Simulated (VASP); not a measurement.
Here is a VASP 6.6.1 calculation.

INCAR

```
PREC     = Accurate       # precision mode
ENCUT    = 520            # plane-wave cutoff, eV
EDIFF    = 1E-7           # SCF threshold, eV
ISMEAR   = 0              # smearing method
SIGMA    = 0.1            # smearing width, eV
LREAL    = False          # projectors in reciprocal space
LASPH    = True           # aspherical terms in the spheres
NELM     = 80             # most SCF steps
ALGO     = Normal         # electronic algorithm
ISIF     = 2              # what is computed and relaxed
LWAVE    = False          # write WAVECAR
LCHARG   = False          # write CHGCAR
GGA      = PE             # functional
NBANDS   = 36             # bands
```

The input KPOINTS:

```
Automatic mesh
0
Gamma
  3 3 3
```

Contents of POSCAR:

```
TaAs3
1.0
    3.9302999504      2.2691597343      2.8101853876
   -3.9302999504      2.2691597343      2.8101853876
    0.0000000000     -4.5383194687      2.8101853876
Ta As
2 6
Direct
    0.1687370903      0.1687370903      0.1687370903
    0.8312629097      0.8312629097      0.8312629097
    0.7639016260      0.3270711609      0.7639016260
    0.7639016260      0.7639016260      0.3270711609
    0.3270711609      0.7639016260      0.7639016260
    0.2360983740      0.6729288391      0.2360983740
    0.6729288391      0.2360983740      0.2360983740
    0.2360983740      0.2360983740      0.6729288391
```

Potentials or basis: VASP PAW PBE potentials, release 64 (Ta_pv, As).

Run with:

```console
$ cat potpaw_PBE.64/Ta_pv/POTCAR potpaw_PBE.64/As/POTCAR > POTCAR
$ mpirun -np 1 vasp_std > vasp.out
```

(1) Estimate the pressure.

(2) What does it give for the largest force?

(3) What does it give for the band gap on the k mesh?

Answers

(1) 0.2 GPa.

(2) 0.015 eV/Å.

(3) zero (bands 26 and 27 overlap by 0.79 eV).

Caveat: the k points lie up to 0.40 Å⁻¹ apart, too coarse for converged energies and pressures of a metal; spin-orbit coupling is left out, which moves the levels of the heavy elements.

The PBE single point behind this (8 atoms in its input) took 36 s of wall time on one MPI rank of Intel Xeon 6975P-C (Granite Rapids). The host was shared with other jobs.
